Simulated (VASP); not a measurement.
# NaHF2 (R-3m) in VASP: a series of runs, part 2 of 2

VASP 6.6.1. The steps go on from the part before.

### 4 Single point, r2SCAN

This run uses another cell than the first one, of 9.59 Å³/atom.

POSCAR

```
NaHF2
1.0
    1.5522505358      0.8961922647      4.5941284130
   -1.5522505358      0.8961922647      4.5941284130
    0.0000000000     -1.7923845294      4.5941284130
Na H F
1 1 2
Direct
    0.0000000000      0.0000000000      0.0000000000
    0.5000000000      0.5000000000      0.5000000000
    0.4189412697      0.4189412697      0.4189412697
    0.5810587303      0.5810587303      0.5810587303
```

INCAR.step1

```
PREC     = Accurate       # precision mode
ENCUT    = 520            # plane-wave cutoff, eV
ISMEAR   = 0              # smearing method
SIGMA    = 0.01           # smearing width, eV
LREAL    = F              # projectors in reciprocal space
LASPH    = T              # aspherical terms in the spheres
NELM     = 60             # most SCF steps
NBANDS   = 19             # bands
GGA      = PE             # functional
ALGO     = Normal         # electronic algorithm
EDIFF    = 1E-4           # SCF threshold, eV
LWAVE    = T              # write WAVECAR
LCHARG   = F              # write CHGCAR
```

INCAR.step2

```
PREC     = Accurate       # precision mode
ENCUT    = 520            # plane-wave cutoff, eV
EDIFF    = 1E-6           # SCF threshold, eV
ISMEAR   = 0              # smearing method
SIGMA    = 0.01           # smearing width, eV
LREAL    = F              # projectors in reciprocal space
LASPH    = T              # aspherical terms in the spheres
NELM     = 60             # most SCF steps
ALGO     = Normal         # electronic algorithm
ISIF     = 2              # what is computed and relaxed
LWAVE    = F              # write WAVECAR
LCHARG   = F              # write CHGCAR
METAGGA  = R2SCAN         # meta-GGA
LMIXTAU  = T            
NBANDS   = 19             # bands
ISTART   = 1
```

KPOINTS

```
regular mesh
0
Gamma
  8 8 8
```

Potentials or basis: VASP PAW PBE potentials, release 64 (Na_pv, H, F).

Run with:

```
cat potpaw_PBE.64/Na_pv/POTCAR potpaw_PBE.64/H/POTCAR potpaw_PBE.64/F/POTCAR > POTCAR
cp INCAR.step1 INCAR
mpirun -np 1 vasp_std > vasp.out
cp INCAR.step2 INCAR
mpirun -np 1 vasp_std > vasp.out
```

OUTCAR:

```text
PREC = Accurate
   ENCUT = 520
   EDIFF = 1E-6
   ISMEAR = 0
   LREAL = F
   LASPH = T
   NELM = 60
   ISIF = 2
   METAGGA = R2SCAN
   ISTART = 1

 ion  position               nearest neighbor table
   1  0.000  0.000  0.000-   4 2.15   4 2.15   3 2.15   3 2.15   4 2.15   3 2.15
   2  0.500  0.500  0.500-   3 1.12   4 1.12
   3  0.419  0.419  0.419-   2 1.12   1 2.15   1 2.15   1 2.15
   4  0.581  0.581  0.581-   2 1.12   1 2.15   1 2.15   1 2.15

  LATTYP: Found a trigonal (rhomboedric) cell.
 ALAT       =     4.9313951552
 COS(alpha) =     0.8018408986

  Lattice vectors:

 A1 = (   1.5522505358,   0.8961922647,   4.5941284130)
 A2 = (  -1.5522505358,   0.8961922647,   4.5941284130)
 A3 = (   0.0000000000,  -1.7923845294,   4.5941284130)

Analysis of symmetry for initial positions (statically):
=====================================================================
 Subroutine PRICEL returns:
 Original cell was already a primitive cell.

 Routine SETGRP: Setting up the symmetry group for a
 trigonal (rhombohedral) supercell.

[... 168 lines left out ...]

  energy without entropy =      -22.57924333  energy(sigma->0) =      -22.57924333

 E-fermi :  -3.4384     XC(G=0):  -9.7565

 val. band max:       -3.5037611986   @ k =   0.5000   0.5000   0.5000
 cond. band min:       5.0564484587   @ k =   0.0000   0.0000   0.0000
 fundamental gap:      8.5602096574
 Fermi energy:        -3.4383915521

 k-point     1 :       0.0000    0.0000    0.0000
  band No.  band energies     occupation
      1     -25.6320      2.00000
      2     -24.4501      2.00000
      3     -21.9854      2.00000
      4     -21.9854      2.00000
      5     -21.6885      2.00000
      6      -9.1351      2.00000
[... 505 lines left out ...]
      6      -8.7009      2.00000
[... 11 lines left out ...]
     18      19.6610      0.00000
     19      19.6724      0.00000

 [... further k-points ...]

------------------------ aborting loop because EDIFF is reached ----------------------------------------

  FORCE on cell =-STRESS in cart. coord.  units (eV):
  Direction    XX          YY          ZZ          XY          YZ          ZX
  --------------------------------------------------------------------------------------
  -------------------------------------------------------------------------------------
  Total        2.2300326      2.2300326      2.4824643      0.0000000      0.0000000     -0.0000000
  in kB       93.1760713     93.1760713    103.7232698      0.0000000      0.0000000     -0.0000000
  external PRESSURE =      96.6918041 kB  Pullay stress =       0.0000000 kB

 VOLUME and BASIS-vectors are now :
 -----------------------------------------------------------------------------
  energy-cutoff  :      520.00
  volume of cell :       38.35
      direct lattice vectors                 reciprocal lattice vectors
     1.552250536  0.896192265  4.594128413     0.322112950  0.185971999  0.072556381
    -1.552250536  0.896192265  4.594128413    -0.322112950  0.185971999  0.072556381
     0.000000000 -1.792384529  4.594128413     0.000000000 -0.371943997  0.072556381

 POSITION                                       TOTAL-FORCE (eV/Angst)
 -----------------------------------------------------------------------------------
      0.00000      0.00000      0.00000        -0.000000     -0.000000      0.000000
      0.00000      0.00000      6.89119         0.000000      0.000000      0.000000
      0.00000      0.00000      5.77401         0.000000     -0.000000     -0.101183
      0.00000      0.00000      8.00838         0.000000     -0.000000      0.101183
 -----------------------------------------------------------------------------------
    total drift:                               -0.000000      0.000000     -0.000000

  FREE ENERGIE OF THE ION-ELECTRON SYSTEM (eV)
  ---------------------------------------------------
  free  energy   TOTEN  =       -22.5792433300 eV

  energy  without entropy=      -22.5792433300  energy(sigma->0) =      -22.57924333
```

It took 6.3 min on 1 thread of Intel Xeon 8481C, shared host; peak memory 0.27 GiB.

Results:

```yaml
Free_energy: -22.5792 eV
Pressure: 9.7 GPa
Largest_force: 0.101 eV/Å
Band_gap_on_the_k_mesh: 8.56 eV (least direct gap 8.81 eV)
```

Forces on the atoms (eV/Å):
```
Na   0.000  0.000  0.000
H    0.000  0.000  0.000
F    0.000  0.000 -0.101
F    0.000  0.000  0.101
```

Levels at points of the mesh, in eV from the valence-band top:
```csv
k point,band 9,band 10,band 11,band 12,band 13,band 14
"(0.00, 0.00, 0.00)",-0.29,-0.25,-0.25,8.56,15.15,15.88
"(0.50, 0.00, 0.00)",-0.82,-0.55,-0.36,13.21,14.15,16.83
"(0.50, 0.50, 0.00)",-0.90,-0.71,-0.27,14.22,14.54,15.74
"(0.50, 0.50, 0.50)",-0.73,0.00,0.00,10.16,11.96,18.23
```

Caveat: the cell stands under pressure; the PAW data sets were made with another functional, which shifts forces and pressure a little. A k mesh can miss the band edges.
